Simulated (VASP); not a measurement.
Set up this calculation in VASP 6.6.1, as the native input.

| Quantity | Value |
| --- | --- |
| Task | single point |
| Functional | PBEsol |
| Potentials or basis | VASP PAW PBE potentials, release 64 (Zr_sv, S) |
| Cutoff | 520 eV |
| k mesh | 2 × 2 × 2 |
| Occupations | fermi-dirac, width 0.026 eV |
| Spin | no spin polarisation |
| Dipole correction | no |
| Further INCAR settings | LREAL = Auto; ALGO = Normal; EDIFF = 1e-06; NBANDS = 114 |

The structure of ZrS2 lies in POSCAR:

```
ZrS2
1.0
    0.0000000000      6.2567287791      6.2567287791
    6.2567287791      0.0000000000      6.2567287791
    6.2567287791      6.2567287791      0.0000000000
Zr S
8 16
Direct
   -0.0116782272     -0.0047663086      0.0090533731
   -0.0035393895      0.0005865685      0.4976403980
    0.0195257785      0.4885632106     -0.0172365630
    0.0019034707      0.4780908052      0.5070119885
    0.5114035006     -0.0043198293     -0.0108595086
    0.5109611768     -0.0018892460      0.5009134343
    0.4931294945      0.5061487579      0.0070358652
    0.4939573232      0.5005428732      0.5036590383
    0.1318061769      0.1160679207      0.1128470683
    0.3664597078      0.3700868428      0.3638252640
    0.1109116320      0.1193860284      0.6434191320
    0.3807123633      0.3669952912      0.8829030625
    0.1249684983      0.6291715909      0.1099978958
    0.3720892470      0.8933594051      0.3638429250
    0.1232529053      0.6387083636      0.6109253150
    0.3846183980      0.8798944615      0.8662745648
    0.6402540595      0.1348899768      0.1263566039
    0.8712118093      0.3623794606      0.3718072306
    0.6214287269      0.1368397177      0.6292118676
    0.8699215984      0.3940048525      0.8751235179
    0.6027167124      0.6291030248      0.1408133597
    0.8854993073      0.8712298699      0.3704787409
    0.6235808100      0.6211006002      0.6142268805
    0.8690084215      0.8658176167      0.8722885701
```

These files were run (other wordings do the same):

INCAR

```
ALGO = Normal ; EDIFF = 1E-6
ENCUT = 520 ; GGA = PS
ISIF = 2 ; ISMEAR = -1
LASPH = True ; LCHARG = False
LREAL = Auto ; LWAVE = False
NBANDS = 114 ; NELM = 100
PREC = Accurate ; SIGMA = 0.026
```

KPOINTS

```
k-points
0
Gamma
  2 2 2
```

Potentials or basis: VASP PAW PBE potentials, release 64 (Zr_sv, S).

Run with:

```console
$ cat potpaw_PBE.64/Zr_sv/POTCAR potpaw_PBE.64/S/POTCAR > POTCAR
$ mpirun -np 1 vasp_std > vasp.out
```

Results of the run:

| Quantity | Value |
| --- | --- |
| Pressure | -3.1 GPa |
| Largest force | 1.251 eV/Å |
| Band gap on the k mesh | 0.26 eV, indirect (least direct gap 0.33 eV) |

Caveat: the k points lie up to 0.43 Å⁻¹ apart; the PAW data sets were made with another functional, which shifts forces and pressure a little.

Wall time 16 min on 1 thread of Intel(R) Xeon(R) Platinum 8488C (Sapphire Rapids), on a shared host, peak memory 0.82 GiB.
